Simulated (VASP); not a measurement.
Input of a VASP 6.6.1 run:

Contents of POSCAR:

```
PbS
1.0
    0.0667646504      2.9872326819      2.9872326819
    2.9872326819      0.0667646504      2.9872326819
    3.0539973324      3.0539973324      0.0000000001
Pb S
1 1
Direct
    0.0000000000      0.0000000000      0.0000000000
    0.5000000000      0.5000000000      0.5000000000
```

File INCAR.step1:

```
PREC = Accurate
ENCUT = 520
EDIFF = 1E-5
ISMEAR = 0
SIGMA = 0.01
LREAL = F
LASPH = T
NELM = 100
ALGO = Normal
ISIF = 2
LWAVE = T
LCHARG = F
NBANDS = 17
GGA = PE
KPAR = 2
```

INCAR.step2

```
PREC = Accurate
ENCUT = 520
EDIFF = 1E-6
ISMEAR = 0
SIGMA = 0.01
LREAL = F
LASPH = T
NELM = 100
ALGO = Normal
ISIF = 2
LWAVE = F
LCHARG = F
GGA = PE
LHFCALC = T
HFSCREEN = 0.2079
PRECFOCK = Normal
NBANDS = 17
ISTART = 1
KPAR = 2
```

Contents of KPOINTS:

```
Automatic mesh
0
Gamma
  6 6 6
```

Potentials or basis: VASP PAW PBE potentials, release 64 (Pb_d, S).

Launch:

```bash
$ cat potpaw_PBE.64/Pb_d/POTCAR potpaw_PBE.64/S/POTCAR > POTCAR
$ cp INCAR.step1 INCAR
$ mpirun -np 2 vasp_std > vasp.out
$ cp INCAR.step2 INCAR
$ mpirun -np 2 vasp_std > vasp.out
```

(1) What does it give for the pressure?

(2) Predict the band gap on the k mesh.

## Answers

(1) -0.3 GPa.

(2) 0.65 eV (least direct gap 0.84 eV).

Caveat: the cell differs from its parent crystal (shear xy strain +4.5%); the PAW data sets were made with another functional, which shifts forces and pressure a little; spin-orbit coupling is left out, which moves the levels of the heavy elements.

The HSE06 single point behind this (2 atoms in its input) took 68 min (wall time) on 2 MPI ranks of Intel Xeon Platinum 8488C (Sapphire Rapids). The host was shared with other jobs, which can slow a run.
